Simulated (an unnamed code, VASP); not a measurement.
## One calculation of BN, two programs

```xyz
2
Lattice="2.3680 0.0000 0.0000 -1.1840 2.0507 0.0000 0.0000 0.0000 28.0000" Properties=species:S:1:pos:R:3 pbc="T T T"
B     0.0000    1.3672   14.0000
N     1.1840    0.6836   14.0000
```

Alike in both runs: task single point; functional PBE; dispersion D3(BJ); k mesh 12 × 12 × 1; occupations gaussian, width 0.02 eV; no spin polarisation.

|  | VASP | unnamed code |
| --- | --- | --- |
| version | VASP 6.6.1 | unnamed code |
| potentials or method | VASP PAW PBE potentials, release 64 (B, N), cutoff 520 eV | scalar-relativistic, plane waves, PAW |
| valence electrons in the cell | 8 | 8 |

|  | VASP | unnamed code | unnamed code less VASP |
| --- | --- | --- | --- |
| gap on the k mesh at the Fermi level (eV) | 4.45 | 4.46 | +0.003 |
| least direct gap on the mesh (eV) | 5.11 | 5.11 | -0.002 |

The unnamed code's warnings: xc potential rough in thin density.

Run times:

|  | VASP | unnamed code |
| --- | --- | --- |
| wall time | not given | 4.8 s |
| run on | 1 core | 1 thread |
| processor | AMD EPYC 7R13 (Zen 3) | Arm Neoverse V2 |
| launch command | `mpirun -np 1 vasp_std > vasp.out` | `dft run input.yaml --threads 1 --pin off --max-ram 3072MiB --backend cpu --events-out ev --progress --plain --runs-dir out` |

Each run was timed once on a host shared with other jobs, which can slow it. A time includes anything else that the run computed. The unnamed code was a development build. These times show the scale of the cost.
